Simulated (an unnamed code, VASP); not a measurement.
## In2O3: VASP beside the unnamed code

```xyz
5
Lattice="3.4198 0.0000 0.0000 -1.7099 2.9616 0.0000 0.0000 0.0000 6.0964" Properties=species:S:1:pos:R:3 pbc="T T T"
In    0.0000    1.9744    1.4453
In    1.7099    0.9872    4.6511
O     0.0000    0.0000    0.0000
O     0.0000    1.9744    3.9885
O     1.7099    0.9872    2.1079
```

Alike in both runs: task single point; functional r2SCAN; k mesh 9 × 9 × 4; no spin polarisation.

```csv
,VASP,unnamed code
version,VASP 6.6.1,unnamed code
potentials or method,"VASP PAW PBE potentials, release 64 (In_d, O)","plane waves, PAW"
plane-wave cutoff (eV),520,500
occupations,"gaussian, width 0.01 eV",fixed
valence electrons in the cell,44,44
```

|  | VASP | unnamed code | unnamed code less VASP |
| --- | --- | --- | --- |
| gap on the k mesh at the Fermi level (eV) | 1.32 | 1.32 | +0.001 |
| pressure (GPa) | 1.0 | 0.0 | -1.03 |
| traceless stress, the component that is largest in VASP (GPa) | -0.40 | 0.00 | +0.394 |
| rms of the force components (eV/Å) | 0.008 | 0.000 | -0.0079 |

VASP's potentials were made for PBE, not for r2SCAN. Atom by atom the forces differ by 0.009 eV/Å (rms over components).

How long it took:

|  | VASP | unnamed code |
| --- | --- | --- |
| wall time | not given | 6.5 s |
| run on | 1 core | 2 threads |
| processor | Intel Xeon Platinum 8488C (Sapphire Rapids) | Arm Neoverse V1 |
| launch command | `mpirun -np 1 vasp_std > vasp.out` | `dft run input.yaml --threads 2 --pin off --max-ram 3686MiB --backend cpu --events-out ev --progress --plain --runs-dir out` |

Each time is that of a single run on a host shared with other jobs, which can slow it. A run may also have computed things that aren't shown. The unnamed code was a development build. These times show the scale of the cost.
